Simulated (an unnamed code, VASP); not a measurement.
# SnO in VASP and in the unnamed code

INCAR

```
SYSTEM = SnO
PREC = Accurate ; ENCUT = 520
EDIFF = 1E-6 ; ISMEAR = 0
SIGMA = 0.05 ; LREAL = .False.
LASPH = .True. ; NELM = 120
ALGO = Normal ; ISIF = 2
LWAVE = .False. ; LCHARG = .False.
LDIPOL = .True. ; IDIPOL = 3
DIPOL = 0.5 0.5 0.394 ; GGA = PE
IVDW = 12 ; NBANDS = 50
GGA_COMPAT = .False. ; NELMDL = -8
```

File KPOINTS:

```
Automatic mesh
0
Gamma
  7 7 1
  0 0 0
```

The input POSCAR:

```
SnO
1.0
    3.8201708766      0.0000000000      0.0000000000
    0.0000000000      3.8201708766      0.0000000000
    0.0000000000      0.0000000000     22.2260720666
Sn O
4 4
Direct
    0.5000000000      0.0000000000      0.2024649244
    0.0000000000      0.5000000000      0.3087831270
    0.0000000000      1.0000000000      0.4797535076
    0.5000000000      0.5000000000      0.5860717102
    0.0000000000      0.0000000000      0.2556240257
    0.5000000000      0.5000000000      0.2556240257
    0.5000000000      1.0000000000      0.5329126089
    0.0000000000      0.5000000000      0.5329126089
```

Input for the unnamed code:

```yaml
crystal:
  lattice:
    - [3.8201708766, 0.0, 0.0]
    - [0.0, 3.8201708766, 0.0]
    - [0.0, 0.0, 22.2260720666]
  atoms:
    - { symbol: Sn, position: [0.5, 0.0, 0.2024649244] }
    - { symbol: O, position: [0.0, 0.0, 0.2556240257] }
    - { symbol: O, position: [0.5, 0.5, 0.2556240257] }
    - { symbol: Sn, position: [0.0, 0.5, 0.308783127] }
    - { symbol: Sn, position: [0.0, 1.0, 0.4797535076] }
    - { symbol: O, position: [0.5, 1.0, 0.5329126089] }
    - { symbol: O, position: [0.0, 0.5, 0.5329126089] }
    - { symbol: Sn, position: [0.5, 0.5, 0.5860717102] }
basis:
  ecutwfc: 420
kpoints:
  mp_grid: { grid: [7, 7, 1] }
hamiltonian:
  xc: pbe
  pseudopotentials: { kind: paw, paw: { folder: soft_1 } }
  dispersion: d3bj
scf:
  occupations: { method: gaussian, width: 0.05 }
output:
  forces: true
  eigenvalues: true
efield:
  axis: 3
  dipole_correction: true
  ramp_width: 0.04
```

Alike in both runs: task single point; functional PBE; dispersion D3(BJ); k mesh 7 × 7 × 1; occupations gaussian, width 0.05 eV; no spin polarisation.

|  | VASP | unnamed code |
| --- | --- | --- |
| version | VASP 6.6.1 | unnamed code |
| potentials or method | VASP PAW PBE potentials, release 64 (Sn_d, O) | scalar-relativistic, plane waves, PAW |
| plane-wave cutoff (eV) | 520 | 420 |
| valence electrons in the cell | 80 | 80 |

```tsv
	VASP	unnamed code	unnamed code less VASP
gap on the k mesh at the Fermi level (eV)	2.14	2.14	+0.009
least direct gap on the mesh (eV)	2.34	2.35	+0.010
rms of the force components (eV/Å)	0.035	0.008	-0.0270
```

Run times:

- unnamed code: 56 s of wall time on 1 thread of an Arm Neoverse N1, started by `dft run input.yaml --threads 1 --pin off --max-ram 3072MiB --backend cpu --events-out ev --progress --plain --runs-dir out`.

Each run was timed once on a host shared with other jobs, which can slow it. A time includes anything else that the run computed. The unnamed code was a development build. These times show the scale of the cost.
